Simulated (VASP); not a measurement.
A run of VASP 6.6.1 is set up as follows.

File INCAR:

```
SYSTEM = Cd
PREC = Accurate
ENCUT = 520
EDIFF = 1E-6
ISMEAR = 0
SIGMA = 0.15
LREAL = .FALSE.
LASPH = .TRUE.
NELM = 80
ALGO = Normal
ISIF = 2
LWAVE = .FALSE.
LCHARG = .TRUE.
GGA = PE
LELF = .TRUE.
LVHAR = .TRUE.
NBANDS = 12
```

KPOINTS

```
Automatic mesh
0
G
  18 18 18
  0 0 0
```

The input POSCAR:

```
Cd
1.0
    0.0000000000      2.4132996184      1.9142292573
    2.4132996184      0.0000000000      1.9142292573
    2.4132996184      2.4132996184      0.0000000000
Cd
1
Direct
    0.0000000000      0.0000000000      0.0000000000
```

Potentials or basis: VASP PAW PBE potentials, release 64 (Cd).

The run is started by

```bash
$ cat potpaw_PBE.64/Cd/POTCAR > POTCAR
$ mpirun -np 1 vasp_std > vasp.out
```

(1) Estimate the pressure.

(2) Estimate the band gap on the k mesh.

## Answers

(1) 2.0 GPa.

(2) zero (bands 6 and 7 overlap by 3.46 eV).

Run time: the PBE single point behind this took 2.1 min of wall time on one MPI rank of AMD EPYC 7R13. The host was shared with other jobs, which can slow a run.
